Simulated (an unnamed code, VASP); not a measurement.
**One calculation of CdTeH2, two programs**

```xyz
4
Lattice="4.6795 0.0000 0.0000 -2.3398 4.0526 0.0000 0.0000 0.0000 18.5299" Properties=species:S:1:pos:R:3 pbc="T T T"
Cd    0.0000    2.7017    4.5299
Te    2.3398    1.3509    4.0000
H    -0.2815    0.1625    4.9799
H     0.2815   -0.1625    4.9799
```

Alike in both runs: task single point; functional PBE; dispersion D3(BJ); k mesh 6 × 6 × 1; occupations gaussian, width 0.05 eV; no spin polarisation.

|  | VASP | unnamed code |
| --- | --- | --- |
| version | VASP 6.6.1 | unnamed code |
| potentials or method | VASP PAW PBE potentials, release 64 (Cd, Te, H), cutoff 400 eV | scalar-relativistic, plane waves, PAW |
| valence electrons in the cell | 20 | 38 |

```tsv
	VASP	unnamed code	unnamed code less VASP
gap on the k mesh at the Fermi level (eV)	1.83	1.84	+0.008
least direct gap on the mesh (eV)	1.83	1.84	+0.008
rms of the force components (eV/Å)	1.965	1.954	-0.0111
```

Atom by atom the forces differ by 0.011 eV/Å (rms over components). VASP's potentials hold 20 valence electrons a cell and the unnamed code's 38, so a difference there can come from the potentials and not from the codes.

Spin-orbit coupling is off throughout.

Time and hardware:

- unnamed code: 12 s of wall time on 1 thread of an Intel Xeon Platinum 8259CL (Skylake/Cascade Lake), started by `dft run input.yaml --threads 1 --pin off --max-ram 3072MiB --backend cpu --events-out ev --progress --plain --runs-dir out`.

Each run was timed once on a host shared with other jobs, which can slow it. A time includes anything else that the run computed. The unnamed code was a development build. These times show the scale of the cost.
